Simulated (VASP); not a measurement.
# GdAl2N3 (P4/mmm) in VASP: a series of runs

The runs below take GdAl2N3 through single point, relaxation of cell and atoms, with PBE.

Program: VASP 6.6.1. These are calculated values, not measurements. Logs are shortened: lines on timing, memory, paths and dates and some standing lists are left out, and cuts for length are marked.

## (1) The cell of the first run

It takes space group P4/mmm (No. 123, tetragonal). The conventional cell has a = 3.836 Å, b = 3.836 Å, c = 4.470 Å, α = 90.00°, β = 90.00°, γ = 90.00°. Within 2.5 Å of Gd (site symmetry 4/mmm) lie 4 Al at 1.92 Å and 2 N at 2.23 Å. Al (site symmetry mmm) has 2 Gd at 1.92 Å and 2 N at 2.23 Å within 2.5 Å. N (site symmetry mmm) has 2 N at 1.92 Å and 2 Al at 2.23 Å within 2.5 Å. N (site symmetry 4/mmm) has 4 N at 1.92 Å and 2 Gd at 2.23 Å within 2.5 Å.

The cell was generated, and may not be a known phase.

## (2) Single point, PBE, collinear spin, ferromagnetic start

INCAR reads:

```
  ALGO = Normal
  EDIFF = 1E-6
  ENCUT = 520
  GGA = PE
  ISIF = 2
  ISMEAR = 0
  ISPIN = 2
  LASPH = True
  LCHARG = False
  LMAXMIX = 6
  LORBIT = 11
  LREAL = False
  LWAVE = False
  MAGMOM = 7 0 0 0 0 0
  NBANDS = 32
  NELM = 150
  PREC = Accurate
  SIGMA = 0.1
```

KPOINTS reads:

```
k-points
0
Gamma
  4 4 4
```

POSCAR reads:

```
GdAl2N3
1.0
    3.8359709400      0.0000000000      0.0000000000
    0.0000000000      3.8359709400      0.0000000000
    0.0000000000      0.0000000000      4.4698659000
Gd Al N
1 2 3
Direct
    0.0000000000      0.0000000000      0.5000000000
    0.0000000000      0.5000000000      0.5000000000
    0.5000000000      0.0000000000      0.5000000000
    0.0000000000      0.5000000000      0.0000000000
    0.5000000000      0.0000000000      0.0000000000
    0.0000000000      0.0000000000      0.0000000000
```

Potentials or basis: VASP PAW PBE potentials, release 64 (Gd, Al, N).

Command:

```
$ cat potpaw_PBE.64/Gd/POTCAR potpaw_PBE.64/Al/POTCAR potpaw_PBE.64/N/POTCAR > POTCAR
$ mpirun -np 1 vasp_std > vasp.out
```

OUTCAR:

```text
EDIFF = 1E-6
   ENCUT = 520
   GGA = PE
   ISIF = 2
   ISMEAR = 0
   ISPIN = 2
   LASPH = True
   LORBIT = 11
   LREAL = False
   NELM = 150
   PREC = Accurate

 ion  position               nearest neighbor table
   1  0.000  0.000  0.500-   2 1.92   3 1.92   2 1.92   3 1.92   6 2.23   6 2.23
   2  0.000  0.500  0.500-   1 1.92   1 1.92   4 2.23   4 2.23   3 2.71   3 2.71   3 2.71   3 2.71

   3  0.500  0.000  0.500-   1 1.92   1 1.92   5 2.23   5 2.23   2 2.71   2 2.71   2 2.71   2 2.71

   4  0.000  0.500  0.000-   2 2.23   2 2.23
   5  0.500  0.000  0.000-   3 2.23   3 2.23
   6  0.000  0.000  0.000-   1 2.23   1 2.23

  LATTYP: Found a simple tetragonal cell.
 ALAT       =     3.8359709400
 C/A-ratio  =     1.1652501987

  Lattice vectors:

 A1 = (   3.8359709400,   0.0000000000,   0.0000000000)
 A2 = (   0.0000000000,   3.8359709400,   0.0000000000)
 A3 = (   0.0000000000,   0.0000000000,   4.4698659000)

Analysis of symmetry for initial positions (statically):
=====================================================================
 Subroutine PRICEL returns:
 Original cell was already a primitive cell.

 Routine SETGRP: Setting up the symmetry group for a
 simple tetragonal supercell.

 Subroutine GETGRP returns: Found 16 space group operations
 (whereof 16 operations were pure point group operations)
 out of a pool of 16 trial point group operations.

The static configuration has the point symmetry D_4h.

Analysis of symmetry for dynamics (positions and initial velocities):
=====================================================================
 Subroutine PRICEL returns:
 Original cell was already a primitive cell.

 Routine SETGRP: Setting up the symmetry group for a
 simple tetragonal supercell.

 Subroutine GETGRP returns: Found 16 space group operations
 (whereof 16 operations were pure point group operations)
 out of a pool of 16 trial point group operations.

The dynamic configuration has the point symmetry D_4h.

Analysis of structural, dynamic, and magnetic symmetry:
=====================================================================
 Subroutine PRICEL returns:
 Original cell was already a primitive cell.

 Routine SETGRP: Setting up the symmetry group for a
 simple tetragonal supercell.

 Subroutine GETGRP returns: Found 16 space group operations
 (whereof 16 operations were pure point group operations)
 out of a pool of 16 trial point group operations.

The overall configuration has the point symmetry D_4h.

 Subroutine INISYM returns: Found 16 space group operations
 (whereof 16 operations are pure point group operations),
 and found     1 'primitive' translations

----------------------------------------------------------------------------------------

                                     Primitive cell

  volume of cell :      65.7726

  direct lattice vectors                    reciprocal lattice vectors
     3.835970940  0.000000000  0.000000000     0.260690192  0.000000000  0.000000000
     0.000000000  3.835970940  0.000000000     0.000000000  0.260690192  0.000000000
     0.000000000  0.000000000  4.469865900     0.000000000  0.000000000  0.223720358

  length of vectors
     3.835970940  3.835970940  4.469865900     0.260690192  0.260690192  0.223720358

  position of ions in fractional coordinates (direct lattice)
     0.000000000  0.000000000  0.500000000
     0.000000000  0.500000000  0.500000000
     0.500000000  0.000000000  0.500000000
     0.000000000  0.500000000  0.000000000
     0.500000000  0.000000000  0.000000000
     0.000000000  0.000000000  0.000000000

  ion indices of the primitive-cell ions
   primitive index   ion index
                 1           1
                 2           2
                 3           3
                 4           4
                 5           5
                 6           6

----------------------------------------------------------------------------------------

 KPOINTS: k-points

Automatic generation of k-mesh.
 Grid dimensions read from file:
 generate k-points for:    4    4    4

[... 57 lines left out ...]
[... 536 lines left out ...]
 k-point    18 :       0.5000    0.5000    0.5000
  band No.  band energies     occupation
      1     -38.1706      1.00000
      2     -17.4410      1.00000
      3     -17.4410      1.00000
      4     -15.9385      1.00000
      5      -7.3898      1.00000
      6      -7.3898      1.00000
[... 23 lines left out ...]
     30      10.9516      0.00000
     31      14.4117      0.00000
 Fermi energy:         6.8186536685

 spin component 2

 k-point     1 :       0.0000    0.0000    0.0000
  band No.  band energies     occupation
      1     -35.4094      1.00000
      2     -14.9505      1.00000
      3     -14.9505      1.00000
      4     -13.5778      1.00000
      5     -10.8340      1.00000
      6      -5.9156      1.00000
[... 23 lines left out ...]
     30      12.8025      0.00000
     31      13.2527      0.00000

 k-point     2 :       0.2500    0.0000    0.0000
  band No.  band energies     occupation
      1     -35.3696      1.00000
      2     -15.2922      1.00000
      3     -14.9456      1.00000
      4     -13.5598      1.00000
      5     -10.4783      1.00000
      6      -6.5174      1.00000
[... 536 lines left out ...]
 k-point    18 :       0.5000    0.5000    0.5000
  band No.  band energies     occupation
      1     -35.2451      1.00000
      2     -15.5450      1.00000
      3     -15.5450      1.00000
      4     -14.1118      1.00000
      5      -7.4667      1.00000
      6      -7.4667      1.00000
[... 23 lines left out ...]
     30      11.3002      0.00000
     31      14.8513      0.00000
 [bands above 31 left out]

------------------------ aborting loop because EDIFF is reached ----------------------------------------

  FORCE on cell =-STRESS in cart. coord.  units (eV):
  Direction    XX          YY          ZZ          XY          YZ          ZX
  --------------------------------------------------------------------------------------
  -------------------------------------------------------------------------------------
  Total       62.6851708     62.6851708    -12.5579340      0.0000000      0.0000000      0.0000000
  in kB     1526.9692280   1526.9692280   -305.9029524      0.0000000      0.0000000      0.0000000
  external PRESSURE =     916.0118345 kB  Pullay stress =       0.0000000 kB

 VOLUME and BASIS-vectors are now :
 -----------------------------------------------------------------------------
  energy-cutoff  :      520.00
  volume of cell :       65.77
      direct lattice vectors                 reciprocal lattice vectors
     3.835970940  0.000000000  0.000000000     0.260690192  0.000000000  0.000000000
     0.000000000  3.835970940  0.000000000     0.000000000  0.260690192  0.000000000
     0.000000000  0.000000000  4.469865900     0.000000000  0.000000000  0.223720358

 POSITION                                       TOTAL-FORCE (eV/Angst)
 -----------------------------------------------------------------------------------
      0.00000      0.00000      2.23493         0.000000      0.000000      0.000000
      0.00000      1.91799      2.23493         0.000000      0.000000      0.000000
      1.91799      0.00000      2.23493         0.000000      0.000000      0.000000
      0.00000      1.91799      0.00000         0.000000      0.000000      0.000000
      1.91799      0.00000      0.00000         0.000000      0.000000      0.000000
      0.00000      0.00000      0.00000         0.000000      0.000000      0.000000
 -----------------------------------------------------------------------------------
    total drift:                               -0.000000      0.000000      0.000000

  FREE ENERGIE OF THE ION-ELECTRON SYSTEM (eV)
  ---------------------------------------------------
  free  energy   TOTEN  =       -15.6455902568 eV

  energy  without entropy=      -15.6294207622  energy(sigma->0) =      -15.63750551

 total charge

# of ion       s       p       d       f       tot
--------------------------------------------------
    1        2.090   5.578   1.995   7.264  16.928
    2        0.583   0.544   0.000   0.000   1.128
    3        0.583   0.544   0.000   0.000   1.128
    4        1.361   2.071   0.000   0.000   3.432
    5        1.361   2.071   0.000   0.000   3.432
    6        1.355   2.145   0.000   0.000   3.499
--------------------------------------------------
tot          7.333  12.954   1.995   7.264  29.547

 magnetization (x)

# of ion       s       p       d       f       tot
--------------------------------------------------
    1        0.012  -0.058   0.222   6.346   6.523
    2        0.003   0.018   0.000   0.000   0.021
    3        0.003   0.018   0.000   0.000   0.021
    4       -0.004  -0.021   0.000   0.000  -0.025
    5       -0.004  -0.021   0.000   0.000  -0.025
    6       -0.014  -0.186   0.000   0.000  -0.200
--------------------------------------------------
tot         -0.004  -0.249   0.222   6.346   6.316
```

It took 1.8 min on 1 thread of AMD EPYC 9R45 (Zen 5), shared host; peak memory 0.22 GiB.

What came out:

```
Free energy                                           : -15.6456 eV
Pressure                                              : 91.6 GPa
Net moment                                            : 6.40 μB per cell
Site moments                                          : Gd +6.52; Al +0.02; N -0.03, -0.20 (each value once) μB
Valence electrons inside the program's atomic spheres : Gd 16.93; Al 1.13; N 3.43, 3.50 (each value once)
```

Stress tensor (GPa, compression positive):
```
152.70   0.00   0.00
  0.00 152.70   0.00
  0.00   0.00 -30.59
```

Levels at points of the mesh, in eV from the Fermi level:
Spin up:
```csv
k point,band 20,band 21,band 22,band 23,band 24,band 25,band 26,band 27
"(0.00, 0.00, 0.00)",-2.31,-1.12,-0.51,-0.51,0.09,0.09,0.55,4.84
"(0.50, 0.00, 0.00)",-2.63,-0.93,-0.65,-0.35,0.14,0.45,1.26,1.75
"(0.50, 0.50, 0.00)",-0.88,0.12,0.33,0.33,0.90,1.11,1.79,1.79
"(0.00, 0.00, 0.50)",-1.07,-0.42,-0.42,0.35,0.70,2.17,2.17,3.81
"(0.50, 0.00, 0.50)",-2.23,-1.30,-0.07,0.23,0.33,0.54,1.01,1.12
"(0.50, 0.50, 0.50)",-0.55,-0.55,-0.22,0.17,0.92,1.30,1.34,1.34
```
Spin down:
| k point | band 13 | band 14 | band 15 | band 16 | band 17 | band 18 | band 19 | band 20 |
| --- | --- | --- | --- | --- | --- | --- | --- | --- |
| (0.00, 0.00, 0.00) | -2.19 | -1.31 | -0.78 | -0.78 | -0.39 | 0.53 | 0.53 | 0.86 |
| (0.50, 0.00, 0.00) | -2.80 | -1.42 | -1.36 | -0.36 | -0.10 | 0.44 | 0.53 | 0.87 |
| (0.50, 0.50, 0.00) | -0.85 | -0.48 | -0.48 | 0.30 | 0.40 | 0.40 | 0.72 | 0.87 |
| (0.00, 0.00, 0.50) | -0.39 | -0.39 | -0.34 | 0.14 | 0.14 | 0.61 | 0.67 | 0.81 |
| (0.50, 0.00, 0.50) | -2.17 | -1.39 | -1.27 | -0.17 | 0.33 | 0.54 | 0.76 | 0.82 |
| (0.50, 0.50, 0.50) | -0.68 | -0.56 | -0.56 | 0.29 | 0.40 | 0.40 | 0.99 | 1.01 |

Caveat: the k points lie up to 0.41 Å⁻¹ apart; spin-orbit coupling is left out, which moves the levels of the heavy elements; a cell with one magnetic atom can't hold antiferromagnetic order, which such compounds often take; semilocal functionals describe open f shells poorly, which spoils levels, moments and volumes. With open d or f shells a metallic result of PBE can be an artefact of self-interaction; +U or a hybrid may open a gap.

## (3) Relaxation of cell and atoms, PBE, collinear spin, ferromagnetic start

INCAR reads:

```
  ALGO = Normal
  EDIFF = 1E-6
  EDIFFG = -0.04
  ENCUT = 600
  GGA = PE
  IBRION = 2
  ISIF = 3
  ISMEAR = 0
  ISPIN = 2
  LASPH = T
  LCHARG = F
  LMAXMIX = 6
  LORBIT = 11
  LREAL = F
  LWAVE = F
  MAGMOM = 7 0 0 0 0 0
  NELM = 150
  NSW = 90
  PREC = Accurate
  SIGMA = 0.1
```

KPOINTS is that of step 2.

POSCAR is that of step 2.

Potentials or basis: VASP PAW PBE potentials, release 64 (Gd, Al, N).

Command:

```
$ cat potpaw_PBE.64/Gd/POTCAR potpaw_PBE.64/Al/POTCAR potpaw_PBE.64/N/POTCAR > POTCAR
$ mpirun -np 1 vasp_std > vasp.out
```

It took 39 min on 1 thread of AMD EPYC 9R45 (Zen 5), shared host; peak memory 0.28 GiB.

The run converged. Its results:

- Free energy: -36.2905 eV
- Relaxed volume: 20.02 Å³/atom
- Relaxed cell: a = 5.749 Å, b = 5.749 Å, c = 3.634 Å, α = 90.00°, β = 90.00°, γ = 90.00°
- Space group after relaxing (to 0.1 Å): P4/mmm (No. 123)
- Energy gained by relaxing: 3439.6 meV/atom
- Ionic steps: 12
- Pressure after relaxing: -0.2 GPa
- Net moment: -6.25 μB per cell
- Site moments: Gd -6.18; Al -0.02; N +0.00, +0.34 (each value once) μB
- Valence electrons inside the program's atomic spheres: Gd 15.90; Al 0.82; N 3.54, 3.72 (each value once)

Stress tensor (GPa, compression positive):
```
-0.19  0.00  0.00
 0.00 -0.19  0.00
 0.00  0.00 -0.08
```

Step by step:
| step | energy change (eV) | largest force (eV/Å) | pressure (GPa) | volume (Å³) |
| --- | --- | --- | --- | --- |
| 1 | 0.0000 | 0.0000 | 91.71 | 65.77 |
| 2 | -19.5541 | 0.0000 | -9.26 | 133.82 |
| 3 | -19.1517 | 0.0000 | -4.07 | 120.27 |
| 4 | -19.5367 | 0.0000 | -8.38 | 131.50 |
| 5 | -19.9608 | 0.0000 | 9.84 | 113.72 |
| 6 | -20.6265 | 0.0000 | -0.81 | 120.30 |
| 7 | -20.6355 | 0.0000 | -0.06 | 119.73 |
| 8 | -20.6365 | 0.0000 | 0.33 | 119.44 |
| 9 | -20.6371 | 0.0000 | 0.16 | 119.94 |
| 10 | -20.6371 | 0.0000 | 0.27 | 119.87 |
| 11 | -20.6368 | 0.0000 | -0.37 | 120.47 |
| 12 | -20.6373 | 0.0000 | -0.15 | 120.09 |

Final structure:
```
CELL_PARAMETERS angstrom
5.74865 0.00000 0.00000
0.00000 5.74865 0.00000
0.00000 0.00000 3.63403
ATOMIC_POSITIONS crystal
Gd 0.00000 0.00000 0.50000
Al 0.00000 0.50000 0.50000
Al 0.50000 0.00000 0.50000
N 0.00000 0.50000 0.00000
N 0.50000 0.00000 0.00000
N 0.00000 0.00000 0.00000
```

Levels at points of the mesh, in eV from the Fermi level:
Spin up:
```
           k point  band 14  band 15  band 16  band 17  band 18  band 19
(0.00, 0.00, 0.00)    -1.99    -0.99    -0.99    -0.24    -0.04     1.81
(0.50, 0.00, 0.00)    -2.00    -1.00    -0.96    -0.05     0.22     1.77
(0.50, 0.50, 0.00)    -2.15    -1.49    -0.06     0.10     0.10     1.76
(0.00, 0.00, 0.50)    -1.22    -0.36    -0.36     1.20     1.44     1.44
(0.50, 0.00, 0.50)    -1.33    -1.27    -0.37     0.01     1.24     1.25
(0.50, 0.50, 0.50)    -1.75    -1.40    -0.94    -0.44     0.02     0.75
```
Spin down:
| k point | band 20 | band 21 | band 22 | band 23 | band 24 | band 25 |
| --- | --- | --- | --- | --- | --- | --- |
| (0.00, 0.00, 0.00) | -1.77 | -1.77 | -0.68 | 0.87 | 0.87 | 1.36 |
| (0.50, 0.00, 0.00) | -2.44 | -1.32 | -0.29 | 0.54 | 0.87 | 1.98 |
| (0.50, 0.50, 0.00) | -1.51 | -0.65 | -0.65 | 0.63 | 0.63 | 2.26 |
| (0.00, 0.00, 0.50) | -1.22 | -1.22 | -0.20 | -0.20 | 0.85 | 1.37 |
| (0.50, 0.00, 0.50) | -1.31 | -1.27 | -1.14 | -0.52 | -0.21 | 0.84 |
| (0.50, 0.50, 0.50) | -1.71 | -1.17 | -1.11 | -0.97 | -0.95 | -0.28 |

Caveat: the k points lie up to 0.43 Å⁻¹ apart in the final cell; the volume moved by over 15 % at a fixed basis, so the end points are rough; spin-orbit coupling is left out, which moves the levels of the heavy elements; a cell with one magnetic atom can't hold antiferromagnetic order, which such compounds often take; semilocal functionals describe open f shells poorly, which spoils levels, moments and volumes.

## (4) Single point, PBE, collinear spin, ferromagnetic start

This run uses another cell than the first one, of 33.47 Å³/atom.

INCAR reads:

```
PREC = Accurate
ENCUT = 520
EDIFF = 1E-7
ISMEAR = 0
SIGMA = 0.1
LREAL = F
LASPH = T
NELM = 150
ALGO = Normal
ISIF = 2
LWAVE = F
LCHARG = F
ISPIN = 2
MAGMOM = 7 0 0 0 0 0
LORBIT = 11
LMAXMIX = 6
GGA = PE
NBANDS = 32
```

KPOINTS reads:

```
Automatic mesh
0
Gamma
  4 4 4
```

Edit POSCAR of step 3 so:

```diff
@@ -2,5 +2,5 @@
 1.0
-    3.8359709400      0.0000000000      0.0000000000
-    0.0000000000      3.8359709400      0.0000000000
-    0.0000000000      0.0000000000      4.4698659000
+    7.4335316883      0.0000000000      0.0000000000
+    0.0000000000      7.4335316883      0.0000000000
+    0.0000000000      0.0000000000      3.6346426594
 Gd Al N
```

Command:

```
$ cat potpaw_PBE.64/Gd/POTCAR potpaw_PBE.64/Al/POTCAR potpaw_PBE.64/N/POTCAR > POTCAR
$ mpirun -np 1 vasp_std > vasp.out
```

Wall time 13 min (1 thread of AMD EPYC 9R45 (Zen 5), shared host); peak memory 0.45 GiB.

Results (log left out):

- Free energy: -39.8732 eV
- Pressure: 0.4 GPa
- Net moment: 6.08 μB per cell
- Site moments: Gd +6.17; Al -0.02; N +0.00, -0.24 (each value once) μB
- Valence electrons inside the program's atomic spheres: Gd 15.82; Al 0.77; N 3.63, 3.86 (each value once)

Stress tensor (GPa, compression positive):
```
0.25 0.00 0.00
0.00 0.25 0.00
0.00 0.00 0.72
```

Levels at points of the mesh, in eV from the Fermi level:
Spin up:
| k point | band 21 | band 22 | band 23 | band 24 | band 25 | band 26 |
| --- | --- | --- | --- | --- | --- | --- |
| (0.00, 0.00, 0.00) | -1.26 | -0.23 | -0.23 | -0.04 | 1.94 | 2.77 |
| (0.50, 0.00, 0.00) | -0.77 | -0.64 | -0.24 | 0.38 | 2.06 | 2.10 |
| (0.50, 0.50, 0.00) | -0.84 | -0.84 | 0.40 | 0.40 | 1.56 | 2.21 |
| (0.00, 0.00, 0.50) | -1.19 | -1.12 | -1.12 | 1.24 | 1.72 | 1.72 |
| (0.50, 0.00, 0.50) | -1.17 | -1.15 | -1.15 | 0.55 | 1.88 | 1.90 |
| (0.50, 0.50, 0.50) | -1.25 | -1.23 | -1.08 | 0.25 | 1.23 | 1.63 |
Spin down:
```csv
k point,band 12,band 13,band 14,band 15,band 16,band 17,band 18,band 19,band 20,band 21
"(0.00, 0.00, 0.00)",-2.01,-2.01,-1.83,-1.83,-1.20,-0.14,-0.03,1.69,1.69,1.82
"(0.50, 0.00, 0.00)",-2.38,-2.07,-2.03,-1.84,-0.61,-0.14,-0.11,1.68,1.69,1.82
"(0.50, 0.50, 0.00)",-2.33,-2.31,-2.29,-1.86,-0.14,-0.13,-0.13,1.68,1.68,1.82
"(0.00, 0.00, 0.50)",-3.99,-1.20,-1.20,-1.12,-1.12,1.45,1.52,1.52,1.58,1.71
"(0.50, 0.00, 0.50)",-3.91,-1.36,-1.18,-1.15,-1.15,0.72,1.55,1.63,1.68,1.75
"(0.50, 0.50, 0.50)",-3.91,-1.44,-1.28,-1.23,-1.08,0.41,1.42,1.67,1.69,1.69
```

Caveat: the k points lie up to 0.43 Å⁻¹ apart; spin-orbit coupling is left out, which moves the levels of the heavy elements; a cell with one magnetic atom can't hold antiferromagnetic order, which such compounds often take; semilocal functionals describe open f shells poorly, which spoils levels, moments and volumes. The state reached can hang on the start; a lower one may exist.

## (5) Summary

```tsv
task	cell	cutoff (eV)	gap on the mesh (eV)	pressure (GPa)	moment (μB)
single point	a = 3.836, b = 3.836, c = 4.470 Å, 6 atoms	520	none	91.6	6.40
relaxation of cell and atoms	relaxed from a = 3.836, b = 3.836, c = 4.470 Å, 6 atoms	600	none	-0.2	6.25
single point	a = 7.434, b = 7.434, c = 3.635 Å, 6 atoms	520	none	0.4	6.08
```

Alike in all rows: level PBE; potentials or basis VASP PAW PBE potentials, release 64 (Gd, Al, N); spin collinear, ferromagnetic start; k mesh 4 × 4 × 4; smearing gaussian 0.1 eV.

Caveats: all runs use coarse meshes; spin-orbit coupling is left out, which moves the levels of the heavy elements; a cell with one magnetic atom can't hold antiferromagnetic order, which such compounds often take; semilocal functionals describe open f shells poorly, which spoils levels, moments and volumes; the volume moved by over 15 % at a fixed basis, so the end points are rough (at least some runs).

Total energies depend on the potentials used, so only differences within one code and one set of settings carry meaning.
